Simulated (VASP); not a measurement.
H2CSO: single point with r2SCAN+D3(BJ)

The system is H2CSO.

```xyz
25
Lattice="7.9817 0.0000 0.0000 0.0000 7.9817 0.0000 0.0000 0.0000 7.9817" Properties=species:S:1:pos:R:3 pbc="T T T"
H     0.0393    4.0241    3.4087
H     0.1793    4.7461    3.2947
H     4.6289    7.1841    5.8917
H     4.1371    7.3629    5.3648
H     1.0518    5.7272    8.2714
H     1.2771    5.1745    8.7214
H     1.2771    7.2659    4.4774
H     1.6766    7.1449    3.8604
H     6.4378    5.3086    6.2143
H     6.7436    5.0623    5.5833
O     1.8117    0.5274   -1.1115
O     4.3008    6.0317    0.3469
O     7.2309    7.6863    0.5832
O     5.7981    2.0133    6.3816
O     3.2602    1.8548    4.4052
C     2.2050    0.7835   -0.0516
C     4.0670    5.6184    1.4028
C     6.8269    7.8034    1.6633
C     6.0911    2.5136    7.3865
C     2.9847    2.7161    5.1270
S     2.7371    1.1430    1.3689
S     3.7516    5.0739    2.8253
S     6.2777    7.9600    3.1096
S     6.4853    3.1868    8.7349
S     2.6151    3.8847    6.0889
```

```
Program                : VASP 6.6.1
Task                   : single point
Functional             : r2SCAN
Dispersion             : D3(BJ)
Potentials or basis    : VASP PAW PBE potentials, release 64 (H_h, O_h, C_h, S)
Cutoff                 : 1100 eV
k mesh                 : 1 × 1 × 1
Occupations            : fermi-dirac, width 0.05 eV
Spin                   : no spin polarisation
Dipole correction      : no
Further INCAR settings : LREAL = Auto; ALGO = Normal; EDIFF = 1e-06; NBANDS = 63
```

The pressure is -0.4 GPa, the largest force is 0.340 eV/Å and the dispersion energy per atom is -0.030 eV.

Forces on the atoms (eV/Å):
```
H    0.005  0.020 -0.006
H   -0.005 -0.031  0.000
H   -0.002  0.001 -0.002
H   -0.004  0.002  0.009
H    0.040 -0.100  0.091
H   -0.046  0.114 -0.082
H    0.040 -0.013 -0.048
H   -0.031  0.006  0.055
H    0.001  0.006  0.013
H    0.000  0.006 -0.012
O    0.024  0.002  0.145
O    0.013  0.024 -0.068
O    0.024  0.003 -0.042
O    0.061  0.114  0.215
O   -0.004  0.010  0.002
C    0.049  0.035  0.155
C   -0.054 -0.108  0.286
C   -0.095  0.029  0.269
C    0.026  0.027  0.040
C   -0.059  0.199  0.158
S   -0.126 -0.064 -0.301
S    0.057  0.089 -0.210
S    0.079 -0.011 -0.206
S   -0.070 -0.155 -0.294
S    0.077 -0.204 -0.166
```

Stress tensor (GPa, compression positive):
```
-0.30  0.00 -0.08
 0.00 -0.19 -0.23
-0.08 -0.23 -0.60
```

Levels at points of the mesh, in eV from the Fermi level:
```
           k point  band 41  band 42  band 43  band 44  band 45  band 46  band 47  band 48  band 49  band 50
(0.00, 0.00, 0.00)    -1.52    -1.45    -1.37    -1.34    -1.28     4.15     4.23     4.30     4.38     4.42
```

It took 9.8 min on 1 thread of AMD EPYC 7R13 Processor (Zen 3), with other jobs on the host, peak memory 1.5 GiB.

Caveat: the k points lie up to 0.79 Å⁻¹ apart; the PAW data sets were made with another functional, which shifts forces and pressure a little.
